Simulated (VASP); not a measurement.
# NdZrS2 (I4_1/amd) in VASP: single point with PBE

Aim: the single point of NdZrS2 with PBE.

All numbers are computed with VASP 6.6.1; they aren't measurements. Logs are shortened: lines on timing, memory, paths and dates and some standing lists are left out, and cuts for length are marked.

## (1) The cell of the first run

Symmetry: I4_1/amd, No. 141, tetragonal system. Conventional cell: a = 5.507 Å, b = 5.507 Å, c = 10.971 Å, α = 90.00°, β = 90.00°, γ = 90.00°. Within 3.6 Å of Nd (site symmetry -4m2) lie 6 S at 2.76 to 2.84 Å. Within 3.5 Å of Zr (site symmetry -4m2) lie 6 S at 2.64 to 2.76 Å. Within 3.5 Å of S (site symmetry 2mm) lie 3 Zr at 2.64 to 2.76 Å and 3 Nd at 2.76 to 2.84 Å.

The cell was generated, and may not be a known phase.

## (2) Single point, PBE, collinear spin

Input file INCAR:

```
SYSTEM = NdZrS2
ALGO = Normal
EDIFF = 1E-6
ENCUT = 500
GGA = PE
GGA_COMPAT = .FALSE.
ISIF = 2
ISMEAR = 0
ISPIN = 2
LASPH = .TRUE.
LCHARG = .TRUE.
LELF = .TRUE.
LMAXMIX = 6
LORBIT = 11
LREAL = .FALSE.
LVHAR = .TRUE.
LWAVE = .FALSE.
MAGMOM = 0 0 1 1 0 0 0 0
NBANDS = 49
NELM = 200
PREC = Accurate
SIGMA = 0.1
```

Input file KPOINTS:

```
k-points
0
G
  4 4 4
  0 0 0
```

Input file POSCAR:

```
NdZrS2
1.0
   -2.7537122727      2.7537122727      5.4855042187
    2.7537122727     -2.7537122727      5.4855042187
    2.7537122727      2.7537122727     -5.4855042187
Nd Zr S
2 2 4
Direct
    0.5000000000      0.5000000000      0.0000000000
    0.2500000000      0.7500000000      0.5000000000
    0.0000000000      0.0000000000      0.0000000000
    0.7500000000      0.2500000000      0.5000000000
    0.7593038271      0.7593038271      0.0000000000
    0.2406961729      0.2406961729      0.0000000000
    0.9906961729      0.4906961729      0.5000000000
    0.5093038271      0.0093038271      0.5000000000
```

Potentials or basis: VASP PAW PBE potentials, release 64 (Nd_3, Zr_sv, S), 4f in core.

Launch:

```console
$ cat potpaw_PBE.64/Nd_3/POTCAR potpaw_PBE.64/Zr_sv/POTCAR potpaw_PBE.64/S/POTCAR > POTCAR
$ mpirun -np 1 vasp_std > vasp.out
```

OUTCAR:

```text
SYSTEM = NdZrS2
   EDIFF = 1E-6
   ENCUT = 500
   GGA = PE
   ISIF = 2
   ISMEAR = 0
   ISPIN = 2
   LASPH = .TRUE.
   LORBIT = 11
   LREAL = .FALSE.
   NELM = 200
   PREC = Accurate

 ion  position               nearest neighbor table
   1  0.500  0.500  0.000-   8 2.76   7 2.76   8 2.76   7 2.76   6 2.84   5 2.84
   2  0.250  0.750  0.500-   5 2.76   6 2.76   5 2.76   6 2.76   7 2.84   8 2.84
   3  0.000  0.000  0.000-   5 2.64   6 2.64   8 2.76   7 2.76   8 2.76   7 2.76   4 3.89   4 3.89
                             4 3.89   4 3.89
   4  0.750  0.250  0.500-   7 2.64   8 2.64   5 2.76   6 2.76   5 2.76   6 2.76   3 3.89   3 3.89
                             3 3.89   3 3.89
   5  0.759  0.759  0.000-   3 2.64   2 2.76   4 2.76   4 2.76   2 2.76   1 2.84
   6  0.241  0.241  0.000-   3 2.64   2 2.76   4 2.76   2 2.76   4 2.76   1 2.84
   7  0.991  0.491  0.500-   4 2.64   3 2.76   1 2.76   1 2.76   3 2.76   2 2.84
   8  0.509  0.009  0.500-   4 2.64   3 2.76   1 2.76   1 2.76   3 2.76   2 2.84

  LATTYP: Found a body centered tetragonal cell.
 ALAT       =     5.5074245454
 C/A-ratio  =     1.9920397178

  Lattice vectors:

 A1 = (  -2.7537122727,   2.7537122727,   5.4855042187)
 A2 = (   2.7537122727,  -2.7537122727,   5.4855042187)
 A3 = (   2.7537122727,   2.7537122727,  -5.4855042187)

Analysis of symmetry for initial positions (statically):
=====================================================================
 Subroutine PRICEL returns:
 Original cell was already a primitive cell.

 Routine SETGRP: Setting up the symmetry group for a
 body centered tetragonal supercell.

 Subroutine GETGRP returns: Found 16 space group operations
 (whereof  8 operations were pure point group operations)
 out of a pool of 16 trial point group operations.

The static configuration has the point symmetry D_2d.
 The point group associated with its full space group is D_4h.

Analysis of symmetry for dynamics (positions and initial velocities):
=====================================================================
 Subroutine PRICEL returns:
 Original cell was already a primitive cell.

 Routine SETGRP: Setting up the symmetry group for a
 body centered tetragonal supercell.

 Subroutine GETGRP returns: Found 16 space group operations
 (whereof  8 operations were pure point group operations)
 out of a pool of 16 trial point group operations.

The dynamic configuration has the point symmetry D_2d.
 The point group associated with its full space group is D_4h.

Analysis of structural, dynamic, and magnetic symmetry:
=====================================================================
 Subroutine PRICEL returns:
 Original cell was already a primitive cell.

 Routine SETGRP: Setting up the symmetry group for a
 body centered tetragonal supercell.

 Subroutine GETGRP returns: Found 16 space group operations
 (whereof  8 operations were pure point group operations)
 out of a pool of 16 trial point group operations.

The overall configuration has the point symmetry D_2d.
 The point group associated with its full space group is D_4h.

 Subroutine INISYM returns: Found 16 space group operations
 (whereof  8 operations are pure point group operations),
 and found     1 'primitive' translations

----------------------------------------------------------------------------------------

                                     Primitive cell

  volume of cell :     166.3848

  direct lattice vectors                    reciprocal lattice vectors
    -2.753712273  2.753712273  5.485504219     0.000000000  0.181573073  0.091149324
     2.753712273 -2.753712273  5.485504219     0.181573073  0.000000000  0.091149324
     2.753712273  2.753712273 -5.485504219     0.181573073  0.181573073  0.000000000

  length of vectors
     6.727303999  6.727303999  6.727303999     0.203167370  0.203167370  0.256783103

  position of ions in fractional coordinates (direct lattice)
     0.500000000  0.500000000  0.000000000
     0.250000000  0.750000000  0.500000000
     0.000000000  0.000000000  0.000000000
[... 60 lines left out ...]
   total plane-waves  NPLWV = 125000
   dimension x,y,z NGX =    50 NGY =   50 NGZ =   50
   dimension x,y,z NGXF=   100 NGYF=  100 NGZF=  100
   ions per type =               2   2   4
   NGX,Y,Z   is equivalent  to a cutoff of  12.36, 12.36, 12.36 a.u.
   NGXF,Y,Z  is equivalent  to a cutoff of  24.71, 24.71, 24.71 a.u.
 SYSTEM =  NdZrS2
   PREC   = accura    normal or accurate (medium, high low for compatibility)
   ISTART =      0    job   : 0-new  1-cont  2-samecut
   ICHARG =      2    charge: 1-file 2-atom 10-const
   ISPIN  =      2    spin polarized calculation?
   LNONCOLLINEAR =      F non collinear calculations
   LSORBIT =      F    spin-orbit coupling
   LASPH  =      T    aspherical Exc in radial PAW
   ENCUT  =  500.0 eV  36.75 Ry    6.06 a.u.  12.27 12.27 12.27*2*pi/ulx,y,z
   NELM   =    200;   NELMIN=  2; NELMDL= -5     # of ELM steps
   EDIFF  = 0.1E-05   stopping-criterion for ELM
   LREAL  =      F    real-space projection
   EDIFFG = 0.1E-04   stopping-criterion for IOM
   NSW    =      0    number of steps for IOM
   IBRION =     -1    ionic relax: 0-MD 1-quasi-New 2-CG
   NFREE  =      0    steps in history (QN), initial steepest desc. (CG)
   ISIF   =      2    stress and relaxation
   ISYM   =      2    0-nonsym 1-usesym 2-fastsym
   POTIM  = 0.5000    time-step for ionic-motion
   TEBEG  =    0.0;   TEEND  =   0.0 temperature during run
   PSTRESS=    0.0 pullay stress
   NELECT =      70.0000    total number of electrons
   NUPDOWN=      -1.0000    fix difference up-down
   EMIN   =  10.00;   EMAX   =-10.00  energy-range for DOS
   EFERMI =   0.00;   METHOD = LEGACY
   ISMEAR =     0;   SIGMA  =   0.10  broadening in eV -4-tet -1-fermi 0-gaus
   EFERMI_NEDOS =   21; number of points for ismear=-14 and -15
   IALGO  =     38    algorithm
   IMIX   =      4    mixing-type and parameters
     AMIX     =   0.40;   BMIX     =  1.00
     AMIX_MAG =   1.60;   BMIX_MAG =  1.00
  volume/ion in A,a.u.               =      20.80       140.35
  Fermi-wavevector in a.u.,A,eV,Ry     =   1.226694  2.318116 20.473754  1.504779
  Thomas-Fermi vector in A             =   2.361685
   LORBIT       =     11    0 simple, 1 ext, 2 COOP (PROOUT), +10 PAW based schemes
   GGA     = PE    functional components
   LHFCALC =     F    Hartree Fock is set to
   AEXX    =    0.0000 exact exchange contribution
   IVDW    =     0    specifies the selected vdW correction
   LEPSILON=     F    determine dielectric tensor
   LRPA    =     F    only Hartree local field effects (RPA)
 spin polarized calculation
 Gauss-broadening in eV      SIGMA  =   0.10
  energy-cutoff  :      500.00
  volume of cell :      166.38
 maximum number of plane-waves:      4238
 NGX is ok and might be reduce to    50
   NGX = 25   NGY = 25   NGZ = 25

 number of electron      70.0000004 magnetization      -0.0027369

 number of electron      70.0000004 magnetization       0.0000188

 Free energy of the ion-electron system (eV)
  ---------------------------------------------------
  ext. energy  EPLUGINS =         0.00000000
  ---------------------------------------------------
  free energy    TOTEN  =       -55.98586206 eV

  energy without entropy =      -55.96045222  energy(sigma->0) =      -55.97315714

 E-fermi :   8.2135     XC(G=0): -10.7693

 val. band max:        8.1756959046   @ k =   0.2500   0.0000  -0.0000
 cond. band min:       8.2446921893   @ k =  -0.2500   0.2500   0.2500
 fundamental gap:      0.0689962846
 Fermi energy:         8.2134715418

 spin component 1

 k-point     1 :       0.0000    0.0000    0.0000
  band No.  band energies     occupation
      1     -42.0536      1.00000
      2     -42.0450      1.00000
      3     -30.2535      1.00000
      4     -30.2040      1.00000
      5     -20.1777      1.00000
      6     -20.1094      1.00000
[... 639 lines left out ...]
     46      10.1714      0.00000
     47      11.1801      0.00000
 Fermi energy:         8.2134715418

 spin component 2

 k-point     1 :       0.0000    0.0000    0.0000
  band No.  band energies     occupation
      1     -42.0536      1.00000
      2     -42.0449      1.00000
      3     -30.2535      1.00000
      4     -30.2040      1.00000
      5     -20.1777      1.00000
      6     -20.1093      1.00000
[... 639 lines left out ...]
     46      10.1714      0.00000
     47      11.1802      0.00000
 [bands above 47 left out]

------------------------ aborting loop because EDIFF is reached ----------------------------------------

  FORCE on cell =-STRESS in cart. coord.  units (eV):
  Direction    XX          YY          ZZ          XY          YZ          ZX
  --------------------------------------------------------------------------------------
  -------------------------------------------------------------------------------------
  Total       -0.1132177     -0.1132177     -0.0115096      0.0000000      0.0000000      0.0000000
  in kB       -1.0902127     -1.0902127     -0.1108301      0.0000000      0.0000000      0.0000000
  external PRESSURE =      -0.7637518 kB  Pullay stress =       0.0000000 kB

 VOLUME and BASIS-vectors are now :
 -----------------------------------------------------------------------------
  energy-cutoff  :      500.00
  volume of cell :      166.38
      direct lattice vectors                 reciprocal lattice vectors
    -2.753712273  2.753712273  5.485504219     0.000000000  0.181573073  0.091149324
     2.753712273 -2.753712273  5.485504219     0.181573073  0.000000000  0.091149324
     2.753712273  2.753712273 -5.485504219     0.181573073  0.181573073  0.000000000

 POSITION                                       TOTAL-FORCE (eV/Angst)
 -----------------------------------------------------------------------------------
      0.00000      0.00000      5.48550        -0.000000     -0.000000     -0.000000
      2.75371     -0.00000      2.74275        -0.000000     -0.000000     -0.000000
      0.00000      0.00000      0.00000        -0.000000     -0.000000     -0.000000
     -0.00000      2.75371      2.74275        -0.000000     -0.000000     -0.000000
      0.00000      0.00000      8.33033         0.000000     -0.000000     -0.032361
      0.00000      0.00000      2.64068         0.000000     -0.000000      0.032361
      0.00000      2.75371      5.38343        -0.000000      0.000000      0.032361
      0.00000      2.75371      0.10207        -0.000000      0.000000     -0.032361
 -----------------------------------------------------------------------------------
    total drift:                               -0.000000     -0.000000     -0.000000

  FREE ENERGIE OF THE ION-ELECTRON SYSTEM (eV)
  ---------------------------------------------------
  free  energy   TOTEN  =       -55.9858620610 eV

  energy  without entropy=      -55.9604522248  energy(sigma->0) =      -55.97315714

 total charge

# of ion       s       p       d       tot
------------------------------------------
    1        2.077   5.858   1.015   8.950
    2        2.077   5.858   1.015   8.950
    3        2.114   5.953   1.635   9.703
    4        2.114   5.953   1.635   9.703
    5        1.315   2.448   0.000   3.763
    6        1.315   2.448   0.000   3.763
    7        1.315   2.448   0.000   3.763
    8        1.315   2.448   0.000   3.763
--------------------------------------------------
tot         13.642  33.414   5.300  52.356

 magnetization (x)

# of ion       s       p       d       tot
------------------------------------------
    1        0.000   0.000  -0.000   0.000
    2        0.000   0.000  -0.000   0.000
    3       -0.000  -0.000   0.000   0.000
    4       -0.000  -0.000   0.000   0.000
    5        0.000   0.000   0.000   0.000
    6        0.000   0.000   0.000   0.000
    7        0.000   0.000   0.000   0.000
    8        0.000   0.000   0.000   0.000
--------------------------------------------------
tot          0.000   0.000   0.000   0.000
```

Wall time 5.9 min (1 thread of Intel Xeon Platinum 8375C at 2.90GHz (Ice Lake), shared host); peak memory 0.53 GiB.

Results:

```yaml
Free_energy: -55.9859 eV
Pressure: -0.1 GPa
Largest_force: 0.032 eV/Å
Band_gap_on_the_k_mesh: zero (filled and empty bands overlap)
Net_moment: 0.00 μB per cell
Valence_electrons_inside_the_program's_atomic_spheres: Nd 8.95; Zr 9.70; S 3.76
```

Forces in eV/Å, atoms in the order of the input:
```
Nd   0.000  0.000  0.000
Nd   0.000  0.000  0.000
Zr   0.000  0.000  0.000
Zr   0.000  0.000  0.000
S    0.000  0.000 -0.032
S    0.000  0.000  0.032
S    0.000  0.000  0.032
S    0.000  0.000 -0.032
```

Caveat: the magnetic or orbital state may not be the lowest; the moments typed at the start vanished in this run; spin-orbit coupling is left out, which moves the levels of the heavy elements; the 4f electrons are frozen in the core, so they carry no moment and show no levels. With open d or f shells a metallic result of PBE can be an artefact of self-interaction; +U or a hybrid may open a gap.

The gap in the log of VASP goes by the Fermi energy; the results here count the filled bands.